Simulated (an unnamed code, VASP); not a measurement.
## As: VASP beside the unnamed code

Contents of INCAR:

```
SYSTEM = As
ALGO     = Normal         ! electronic algorithm
EDIFF    = 1E-7           ! SCF threshold, eV
ENCUT    = 520            ! plane-wave cutoff, eV
GGA      = CA             ! functional
ISIF     = 2              ! what is computed and relaxed
ISMEAR   = -1             ! smearing method
LASPH    = .TRUE.         ! aspherical terms in the spheres
LCHARG   = .FALSE.        ! write CHGCAR
LREAL    = .FALSE.        ! projectors in reciprocal space
LWAVE    = .FALSE.        ! write WAVECAR
NBANDS   = 12             ! bands
NELM     = 80             ! most SCF steps
PREC     = Accurate       ! precision mode
SIGMA    = 0.05           ! smearing width, eV
```

The input KPOINTS:

```
k-points
0
G
  13 13 13
  0 0 0
```

The input POSCAR:

```
As
1.0
    1.8985469521      1.0961265938      3.4857700000
   -1.8985469521      1.0961265938      3.4857700000
    0.0000000000     -2.1922531877      3.4857700000
As
2
Direct
    0.2275400000      0.2275400000      0.2275400000
    0.7724600000      0.7724600000      0.7724600000
```

Input for the unnamed code:

```yaml
crystal:
  lattice:
    - [1.8985469521, 1.0961265938, 3.48577]
    - [-1.8985469521, 1.0961265938, 3.48577]
    - [0.0, -2.1922531877, 3.48577]
  atoms:
    - { symbol: As, position: [0.22754, 0.22754, 0.22754] }
    - { symbol: As, position: [0.77246, 0.77246, 0.77246] }
kpoints:
  mp_grid: { grid: [13, 13, 13] }
  band_path:
    path:
      - [0.0, 0.0, 0.0]
      - [0.5, 0.5, 0.5]
      - [0.7674109782, 0.2325890218, 0.5]
      - [0.5, -0.2325890218, 0.2325890218]
      - [0.5, 0.0, 0.0]
      - [0.0, 0.0, 0.0]
      - [0.3662945109, -0.3662945109, 0.0]
      - [0.6337054891, 0.0, 0.3662945109]
      - [0.5, 0.0, 0.5]
    npoints: 5
scf:
  occupations: { method: fermi_dirac, width: 0.05 }
hamiltonian:
  xc: lda
  pseudopotentials: { kind: all_electron, lapw: { basis_error: 0.001 } }
output:
  forces: true
  stress: true
  eigenvalues: true
```

Change from the starting cell: equal xx and yy strain of +1 %.

Alike in both runs: task single point; functional LDA; k mesh 13 × 13 × 13; occupations fermi-dirac, width 0.05 eV; no spin polarisation.

```csv
,VASP,unnamed code
version,VASP 6.6.1,unnamed code
potentials or method,"VASP PAW LDA potentials, release 64 (As), cutoff 520 eV","all-electron LAPW, scalar-relativistic"
```

VASP gave:

| Property | Result |
| --- | --- |
| pressure (GPa) | -2.8 |
| traceless stress, the component that is largest in VASP (GPa) | 0.01 |
| rms of the force components (eV/Å) | 0.024 |

Question: Estimate the unnamed code's values.

Answer: Pressure (GPa): -3.1; traceless stress, the component that is largest in VASP (GPa): 0.13; rms of the force components (eV/Å): 0.012.

LDA's correlation is that of Perdew and Zunger in VASP and of Perdew and Wang (1992) in the unnamed code. Atom by atom the forces differ by 0.036 eV/Å (rms over components). The unnamed code ran all-electron here, and VASP with PAW potentials.

How long it took:

- unnamed code: 68 s of wall time on 1 thread of an Arm Neoverse V1, started by `dft run input.yaml --threads 1 --pin off --max-ram 3072MiB --backend cpu --events-out ev --progress --plain --runs-dir out`.

Each run was timed once on a host shared with other jobs, which can slow it. A time includes anything else that the run computed. The unnamed code was a development build.
